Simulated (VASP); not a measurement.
Here is a VASP 6.6.1 calculation.

The input INCAR:

```
SYSTEM = BP
ALGO     = Normal         ! electronic algorithm
EDIFF    = 1E-7           ! SCF threshold, eV
ENCUT    = 520            ! plane-wave cutoff, eV
GGA      = PE             ! functional
ISIF     = 2              ! what is computed and relaxed
ISMEAR   = 0              ! smearing method
LASPH    = .True.         ! aspherical terms in the spheres
LCHARG   = .False.        ! write CHGCAR
LREAL    = .False.        ! projectors in reciprocal space
LWAVE    = .False.        ! write WAVECAR
NBANDS   = 31             ! bands
NELM     = 100            ! most SCF steps
PREC     = Accurate       ! precision mode
SIGMA    = 0.1            ! smearing width, eV
```

The input KPOINTS:

```
k-points
0
Gamma
  12 10 4
  0 0 0
```

File POSCAR:

```
BP
1.0
    3.2547608042     -0.0028153045      0.0004336509
   -0.0365017212      3.7474318555      0.0018155148
   -0.0491327040     -0.0400957246      9.1311093460
B P
5 5
Direct
    0.7450188899      0.3954466575      0.3426677528
    0.2399243753      0.6184382153      0.3370095953
    0.2616853745      0.1128506727      0.8640401410
    0.7641882487      0.8802204824      0.8623650802
    0.2359207128      0.8261698189      0.1602199196
    0.0308938373      0.5147336286      0.9927426430
    0.4680646354      0.0232289804      0.4559175961
    0.2538740187      0.3097973921      0.6648552473
    0.7544811945      0.6943217847      0.6616234841
    0.7459487129      0.1247923673      0.1585585406
```

Potentials or basis: VASP PAW PBE potentials, release 64 (B, P).

Launch:

```sh
$ cat potpaw_PBE.64/B/POTCAR potpaw_PBE.64/P/POTCAR > POTCAR
$ mpirun -np 1 vasp_std > vasp.out
```

(1) Predict the pressure.

(2) Predict the largest force.

Answers

(1) -0.2 GPa.

(2) 0.045 eV/Å.

Cost: the PBE single point behind this (10 atoms in its input) took 12 min of wall time on one MPI rank of AMD EPYC 7R43 (Zen 3). The host was shared with other jobs.
